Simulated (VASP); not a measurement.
# MgO (lda) (Fm-3m) in VASP: elastic constants with LDA

Aim: the elastic constants of MgO (lda) with LDA.

All numbers are computed with VASP 6.6.1; they aren't measurements. Logs are shortened: lines on timing, memory, paths and dates and some standing lists are left out, and cuts for length are marked.

## (1) The cell of the first run

It takes space group Fm-3m (No. 225, cubic). Conventional cell: a = 4.161 Å, b = 4.161 Å, c = 4.161 Å, α = 90.00°, β = 90.00°, γ = 90.00°. Mg (site symmetry m-3m) has 6 O at 2.08 Å within 2.8 Å. O (site symmetry m-3m) has 6 Mg at 2.08 Å within 2.8 Å.

## (2) Elastic constants, LDA

File INCAR:

```
PREC = Accurate
ENCUT = 600
EDIFF = 1E-8
ISMEAR = 0
SIGMA = 0.01
LREAL = F
LASPH = T
NELM = 100
ALGO = Normal
ISIF = 3
LWAVE = F
LCHARG = T
GGA = CA
NBANDS = 11
IBRION = 6
NFREE = 2
POTIM = 0.015
NSW = 1
```

File KPOINTS:

```
Automatic mesh
0
Gamma
  10 10 10
```

File POSCAR:

```
MgO
1.0
    0.0000000000      2.0803453664      2.0803453664
    2.0803453664      0.0000000000      2.0803453664
    2.0803453664      2.0803453664      0.0000000000
Mg O
1 1
Direct
    0.0000000000      0.0000000000      0.0000000000
    0.5000000000      0.5000000000      0.5000000000
```

Potentials or basis: VASP PAW LDA potentials, release 64 (Mg, O).

Run with:

```
cat potpaw_LDA.64/Mg/POTCAR potpaw_LDA.64/O/POTCAR > POTCAR
mpirun -np 1 vasp_std > vasp.out
```

OUTCAR:

```text
PREC = Accurate
   ENCUT = 600
   EDIFF = 1E-8
   ISMEAR = 0
   LREAL = F
   LASPH = T
   NELM = 100
   ISIF = 3
   GGA = CA
   IBRION = 6
   NFREE = 2
   POTIM = 0.015
   NSW = 1

 ion  position               nearest neighbor table
   1  0.000  0.000  0.000-   2 2.08   2 2.08   2 2.08   2 2.08   2 2.08   2 2.08
   2  0.500  0.500  0.500-   1 2.08   1 2.08   1 2.08   1 2.08   1 2.08   1 2.08

  LATTYP: Found a face centered cubic cell.
 ALAT       =     4.1606907328

  Lattice vectors:

 A1 = (   0.0000000000,   2.0803453664,   2.0803453664)
 A2 = (   2.0803453664,   0.0000000000,   2.0803453664)
 A3 = (   2.0803453664,   2.0803453664,   0.0000000000)

Analysis of symmetry for initial positions (statically):
=====================================================================
 Subroutine PRICEL returns:
 Original cell was already a primitive cell.

 Routine SETGRP: Setting up the symmetry group for a
 face centered cubic supercell.

 Subroutine GETGRP returns: Found 48 space group operations
 (whereof 48 operations were pure point group operations)
 out of a pool of 48 trial point group operations.

The static configuration has the point symmetry O_h .

Analysis of symmetry for dynamics (positions and initial velocities):
=====================================================================
 Subroutine PRICEL returns:
 Original cell was already a primitive cell.

 Routine SETGRP: Setting up the symmetry group for a
 face centered cubic supercell.

 Subroutine GETGRP returns: Found 48 space group operations
 (whereof 48 operations were pure point group operations)
 out of a pool of 48 trial point group operations.

The dynamic configuration has the point symmetry O_h .

 Subroutine INISYM returns: Found 48 space group operations
 (whereof 48 operations are pure point group operations),
 and found     1 'primitive' translations

----------------------------------------------------------------------------------------

[... 662 lines left out ...]
 k-point    24 :       0.4000    0.3000    0.0000
  band No.  band energies     occupation
      1     -12.6473      2.00000
      2      -0.5880      2.00000
      3       1.7788      2.00000
      4       2.0131      2.00000
      5      12.8624      0.00000
      6      13.2932      0.00000
      7      16.8783      0.00000
      8      21.5072      0.00000
      9      21.7244      0.00000
     10      28.1903      0.00000
     11      30.5986      0.00000

 [... further k-points ...]
[... 5 lines left out ...]
  --------------------------------------------------------------------------------------
  -------------------------------------------------------------------------------------
  Total       -0.2309144     -0.2411560     -0.2411560      0.0000000      0.0000000      0.0000000
  in kB      -20.5459071    -21.4571688    -21.4571688      0.0000000      0.0000000      0.0000000
  external PRESSURE =     -21.1534149 kB  Pullay stress =       0.0000000 kB
[... 17 lines left out ...]
  FREE ENERGIE OF THE ION-ELECTRON SYSTEM (eV)
  ---------------------------------------------------
  free  energy   TOTEN  =       -13.4473363651 eV

  energy  without entropy=      -13.4473363651  energy(sigma->0) =      -13.44733637

 INTERNAL STRAIN TENSORS FROM STRAINED CELLS
 ============================================

 INTERNAL STRAIN TENSOR FOR ION    1 for displacements in x,y,z  (eV/Angst):
          X           Y           Z          XY          YZ          ZX
  --------------------------------------------------------------------------------
  x    -0.00000    -0.00000    -0.00000    -0.00000    -0.00000     0.00000
  y    -0.00000    -0.00000     0.00000    -0.00000    -0.00000     0.00000
  z     0.00000     0.00000    -0.00000     0.00000     0.00000    -0.00000

 INTERNAL STRAIN TENSORS FROM DISPLACED ATOMS
 ============================================

 INTERNAL STRAIN TENSOR FOR ION    1 for displacements in x,y,z  (eV/Angst):
          X           Y           Z          XY          YZ          ZX
  --------------------------------------------------------------------------------
  x     0.00000     0.00000     0.00000     0.00000     0.00000     0.00000
  y     0.00000     0.00000     0.00000     0.00000     0.00000     0.00000
  z     0.00000     0.00000     0.00000     0.00000     0.00000     0.00000

 INTERNAL STRAIN TENSOR FOR ION    2 for displacements in x,y,z  (eV/Angst):
          X           Y           Z          XY          YZ          ZX
  --------------------------------------------------------------------------------
  x     0.00000     0.00000     0.00000     0.00000     0.00000     0.00000
  y     0.00000     0.00000     0.00000     0.00000     0.00000     0.00000
  z     0.00000     0.00000     0.00000     0.00000     0.00000     0.00000

 Eigenvectors and eigenvalues of the dynamical matrix
 ----------------------------------------------------

   1 f  =   12.403111 THz    77.931044 2PiTHz  413.723244 cm-1    51.295122 meV
             X         Y         Z           dx          dy          dz
      0.000000  0.000000  0.000000     0.000000    0.630020    0.000000
      2.080345  2.080345  2.080345     0.000000   -0.776579    0.000000
[... 21 lines left out ...]
   6 f/i=    0.000600 THz     0.003773 2PiTHz    0.020028 cm-1     0.002483 meV
             X         Y         Z           dx          dy          dz
      0.000000  0.000000  0.000000     0.000000    0.000000    0.776579
      2.080345  2.080345  2.080345     0.000000    0.000000    0.630020

--------------------------------------------------------------------------------------------------------

 ELASTIC MODULI CONTR FROM IONIC RELAXATION (kBar)
 Direction    XX          YY          ZZ          XY          YZ          ZX
 --------------------------------------------------------------------------------
 XX           0.0000      0.0000      0.0000      0.0000      0.0000      0.0000
 YY           0.0000      0.0000      0.0000      0.0000      0.0000      0.0000
 ZZ           0.0000      0.0000      0.0000      0.0000      0.0000      0.0000
 XY           0.0000      0.0000      0.0000      0.0000      0.0000      0.0000
 YZ           0.0000      0.0000      0.0000      0.0000      0.0000      0.0000
 ZX           0.0000      0.0000      0.0000      0.0000      0.0000      0.0000
 --------------------------------------------------------------------------------

 TOTAL ELASTIC MODULI (kBar)
 Direction    XX          YY          ZZ          XY          YZ          ZX
 --------------------------------------------------------------------------------
 XX        3261.6444    953.5278    953.5278      0.0000     -0.0000     -0.0000
 YY         953.5278   3261.6444    953.5278      0.0000     -0.0000      0.0000
 ZZ         953.5278    953.5278   3261.6444     -0.0000      0.0000      0.0000
 XY           0.0000      0.0000     -0.0000   1545.0756      0.0000      0.0000
 YZ          -0.0000     -0.0000      0.0000      0.0000   1545.0756      0.0000
 ZX          -0.0000      0.0000      0.0000      0.0000      0.0000   1545.0756
 --------------------------------------------------------------------------------
```

OSZICAR:

```text
N       E                     dE             d eps       ncg     rms          rms(c)
DAV:   1     0.173342035801E+02    0.17334E+02   -0.49973E+03  1114   0.726E+02
DAV:   2    -0.143877836341E+02   -0.31722E+02   -0.30587E+02  1193   0.150E+02
[... 169 lines left out ...]
DAV:   3    -0.134473355643E+02    0.63868E-03   -0.15110E-03  2562   0.324E-01    0.276E-02
DAV:   4    -0.134473400484E+02   -0.44841E-05   -0.14827E-04  2493   0.955E-02    0.195E-02
DAV:   5    -0.134473371064E+02    0.29419E-05   -0.39771E-06  2517   0.173E-02    0.958E-03
DAV:   6    -0.134473363608E+02    0.74564E-06   -0.24657E-06  2526   0.130E-02    0.110E-03
DAV:   7    -0.134473363698E+02   -0.89707E-08   -0.13603E-07  2433   0.306E-03    0.836E-04
DAV:   8    -0.134473363651E+02    0.46273E-08   -0.58996E-09  1317   0.627E-04
  17 F= -.13447336E+02 E0= -.13447336E+02  d E =-.135719E-29
```

stdout:

```text
POSCAR found type information on POSCAR MgO
 POSCAR found :  2 types and       2 ions
 scaLAPACK will be used
 LDA part: xc-table for (Slater(with rela. corr.)+CA(PZ))
 , standard interpolation
 POSCAR, INCAR and KPOINTS ok, starting setup
 FFT: planning ... GRIDC
 FFT: planning ... GRID_SOFT
 FFT: planning ... GRID
 WAVECAR not read
 entering main loop
 Found     2 degrees of freedom:
 Adding 6 more for cell shape distortion
 Finite differences POTIM= 0.01500 DOF=   8
 bond charge predicted
 Finite differences progress:
 bond charge predicted
 Finite differences progress:
 bond charge predicted
 Finite differences progress:
 bond charge predicted
 Finite differences progress:
 bond charge predicted
 Finite differences progress:
 bond charge predicted
 Finite differences progress:
 bond charge predicted
 Finite differences progress:
 bond charge predicted
 Finite differences progress:
 bond charge predicted
 Finite differences progress:
 bond charge predicted
 Finite differences progress:
 bond charge predicted
 Finite differences progress:
 bond charge predicted
 Finite differences progress:
 bond charge predicted
 Finite differences progress:
 bond charge predicted
 Finite differences progress:
 bond charge predicted
 Finite differences progress:
 bond charge predicted
 Finite differences progress:
```

It took 5.8 min on 1 thread of Intel Xeon 8259CL, shared host; peak memory 0.25 GiB.

What came out:

* Elastic constants C11, C12, C44: 324, 93, 155 GPa
* Voigt bulk modulus: 170 GPa
* Highest phonon frequency at Γ, LO-TO splitting left out: 414 cm⁻¹

Phonon frequencies in cm⁻¹ (negative: imaginary):
| q point | frequencies |
| --- | --- |
| (0.000, 0.000, 0.000) | 0 0 0 414 414 414 |

Elastic tensor in Voigt notation (GPa, in the Cartesian axes of the cell as first typed):
```
324  93  93   0   0   0
 93 324  93   0   0   0
 93  93 324   0   0   0
  0   0   0 155   0   0
  0   0   0   0 155   0
  0   0   0   0   0 155
```

Clamped-ion elastic tensor (GPa):
```
324  93  93   0   0   0
 93 324  93   0   0   0
 93  93 324   0   0   0
  0   0   0 155   0   0
  0   0   0   0 155   0
  0   0   0   0   0 155
```

On the elastic constants: the cell is under a tension of 2.1 GPa (a pressure of −2.1 GPa), the mean of the first three numbers on the first "in kB" line of OUTCAR. That line isn't among those quoted here. By the convention of its IBRION = 6 tables, VASP leaves the pressure out of the nine constants of the upper-left block (C11, C12, …, C33). The slopes of stress against strain, which give the moduli and decide stability, include it. So 2.1 GPa was taken from those nine, and the others, such as C44, are unchanged. That makes C11 324 GPa in place of 326, and the Voigt bulk modulus 170 GPa in place of 172. The table in the OUTCAR excerpt is as VASP printed it.

Caveat: the cell is under stress, which shifts elastic constants.
